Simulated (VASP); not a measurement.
Runs of VASP 6.6.1 on BN. The structure is that of space group Fmm2 (No. 42), or close to it. The cells are those of the table. 

```tsv
cell	gap on the mesh (eV)	pressure (GPa)	largest force (eV/Å)
a = 4.057, b = 2.468, c = 3.662 Å, angles 80.3, 36.8, 62.9°, 2 atoms	(c)	10.9	0.02
a = 4.166, b = 2.535, c = 3.762 Å, angles 80.3, 36.8, 62.9°, 2 atoms	3.77	(a)	0.01
a = 4.219, b = 2.567, c = 3.809 Å, angles 80.3, 36.8, 62.9°, 2 atoms	3.74	(b)	0.01
a = 4.270, b = 2.598, c = 3.856 Å, angles 80.3, 36.8, 62.9°, 2 atoms	3.72	-20.9	0.01
```

Alike in all rows: task single point; level PBEsol; potentials or basis VASP PAW PBE potentials, release 64 (B, N); no spin polarisation; k mesh 10 × 10 × 10; cutoff (eV) 600; smearing gaussian 0.01 eV.

**Question.** Fill in the values left out.

**Answer.** (a) -7.8; (b) -14.9; (c) 3.81.

Caveats: the PAW data sets were made with another functional, which shifts forces and pressure a little; the stress differs along the axes, from 0 to 16 GPa (at least some runs); the stress differs along the axes, from -12 to -0 GPa (at least some runs); the stress differs along the axes, from -22 to -0 GPa (at least some runs); the stress differs along the axes, from -31 to -0 GPa (at least some runs).

A k mesh can miss the band edges.

Timing: 4 timed runs behind this (PBEsol single point; inputs of 2 atoms) took 28 to 50 s of wall time each, on one MPI rank of Intel Xeon Platinum 8259CL (Skylake/Cascade Lake). Launch command: `mpirun -np 1 vasp_std > vasp.out`. The hosts were shared with other jobs.
